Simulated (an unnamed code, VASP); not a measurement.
Two plane-wave programs on CoO

INCAR

```
SYSTEM = CoO
  ALGO = Normal
  EDIFF = 1E-6
  ENCUT = 520
  GGA = PS
  ISIF = 2
  ISMEAR = 0
  ISPIN = 2
  LASPH = .TRUE.
  LCHARG = .FALSE.
  LMAXMIX = 4
  LORBIT = 11
  LREAL = .FALSE.
  LWAVE = .FALSE.
  MAGMOM = 2.57 0.32
  NBANDS = 18
  NELM = 150
  PREC = Accurate
  SIGMA = 0.15
```

Contents of KPOINTS:

```
k-points
0
G
  24 24 24
  0 0 0
```

Contents of POSCAR:

```
CoO
1.0
    0.0000000000      2.0209524655      2.1459598345
    2.0209524655      0.0000000000      2.1459598345
    2.0209524655      2.0209524655      0.0000000000
Co O
1 1
Direct
    0.0000000000      0.0000000000      0.0000000000
    0.5000000000      0.5000000000      0.5000000000
```

Input for the unnamed code:

```yaml
crystal:
  lattice:
    - [0.0, 2.0209524655, 2.1459598345]
    - [2.0209524655, 0.0, 2.1459598345]
    - [2.0209524655, 2.0209524655, 0.0]
  atoms:
    - { symbol: Co, position: [0.0, 0.0, 0.0], spin: 2.57 }
    - { symbol: O, position: [0.5, 0.5, 0.5], spin: 0.32 }
basis:
  ecutwfc: 420
kpoints:
  mp_grid: { grid: [24, 24, 24] }
hamiltonian:
  xc: pbesol
scf:
  occupations: { method: gaussian, width: 0.15 }
output:
  forces: true
  stress: true
  eigenvalues: true
  populations: true
magnetization:
  spin_polarized: true
```

Change from the starting cell: strain -0.030 along x and y, +0.030 along z, atoms carried along.

Alike in both runs: task single point; functional PBEsol; k mesh 24 × 24 × 24; occupations gaussian, width 0.15 eV; collinear spin.

|  | VASP | unnamed code |
| --- | --- | --- |
| version | VASP 6.6.1 | unnamed code |
| potentials or method | VASP PAW PBE potentials, release 64 (Co, O) | scalar-relativistic, plane waves, PAW |
| plane-wave cutoff (eV) | 520 | 420 |
| valence electrons in the cell | 15 | 23 |

The unnamed code gave:

* gap on the k mesh at the Fermi level (eV): none
* pressure (GPa): 6.9
* traceless stress, the component that is largest in VASP (GPa): -2.93
* net moment per atom (μB): 1.30
* size of the moment on the site where the two differ most (μB): 2.19

What did VASP give for the same quantities?

gap on the k mesh at the Fermi level (eV): none; pressure (GPa): 6.1; traceless stress, the component that is largest in VASP (GPa): -3.03; net moment per atom (μB): 1.28; size of the moment on the site where the two differ most (μB): 2.27.

VASP's potentials were made for PBE, not for PBEsol. Site moments also hang on the region over which each program counts them. A gap of «none» marks a metal or a gap that the smearing closes. VASP's potentials hold 15 valence electrons a cell and the unnamed code's 23, so a difference there can come from the potentials and not from the codes.

How long it took:

|  | unnamed code | VASP |
| --- | --- | --- |
| wall time | 36 s | not given |
| run on | 2 threads | 1 core |
| processor | virtual AMD Turin (Zen 5) | Intel Xeon 8259CL |
| launch command | `dft run input.yaml --threads 2 --pin off --max-ram 5120MiB --backend cpu --events-out ev --progress --plain --runs-dir out` | `mpirun -np 1 vasp_std > vasp.out` |

Each run was timed once on a host shared with other jobs, which can slow it. A run may also have computed things that aren't shown. The unnamed code was a development build.
